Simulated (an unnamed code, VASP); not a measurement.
## Two plane-wave programs on Pd

Contents of INCAR:

```
SYSTEM = Pd
PREC = Accurate
ENCUT = 520
EDIFF = 1E-7
ISMEAR = -1
SIGMA = 0.1
LREAL = .False.
LASPH = .True.
NELM = 80
ALGO = Normal
ISIF = 2
LWAVE = .False.
LCHARG = .True.
GGA = CA
LELF = .True.
LVHAR = .True.
NBANDS = 11
```

File KPOINTS:

```
regular mesh
0
Gamma
  14 14 14
  0 0 0
```

File POSCAR:

```
Pd
1.0
    2.5728666626      0.0000000000      0.0000000000
    0.0000000000      2.5728666626      0.0000000000
    0.0000000000      0.0000000000      2.5728666626
Pd
1
Direct
    0.0000000000      0.0000000000      0.0000000000
```

Input for the unnamed code:

```yaml
crystal:
  lattice:
    - [2.5728666626, 0.0, 0.0]
    - [0.0, 2.5728666626, 0.0]
    - [0.0, 0.0, 2.5728666626]
  atoms:
    - { symbol: Pd, position: [0.0, 0.0, 0.0] }
hamiltonian:
  xc: lda
  pseudopotentials:
    kind: paw
    paw:
      Pd: "pseudopotentials/Pd.paw"
basis:
  ecutwfc: 420
  fft_grid_basis: typed
kpoints:
  mp_grid: { grid: [14, 14, 14], shift: [0, 0, 0] }
magnetization:
  spin_polarized: false
scf:
  occupations: { method: fermi_dirac, width: 0.1 }
  lower_state_search: "off"
output:
  stress: true
  write_density: true
  write_potential: true
  elf: true
  volumetric_format: npy
```

Alike in both runs: task single point; functional LDA; k mesh 14 × 14 × 14; occupations fermi-dirac, width 0.1 eV; no spin polarisation.

```csv
,VASP,unnamed code
version,VASP 6.6.1,unnamed code
potentials or method,"VASP PAW LDA potentials, release 64 (Pd), cutoff 520 eV","plane waves (420 eV) with PAW, scalar-relativistic"
valence electrons in the cell,10,18
```

```csv
,VASP,unnamed code,unnamed code less VASP
pressure (GPa),-5.7,-5.7,-0.06
```

LDA's correlation is that of Perdew and Zunger in VASP and of Perdew and Wang (1992) in the unnamed code. VASP's potentials hold 10 valence electrons a cell and the unnamed code's 18, so a difference there can come from the potentials and not from the codes.
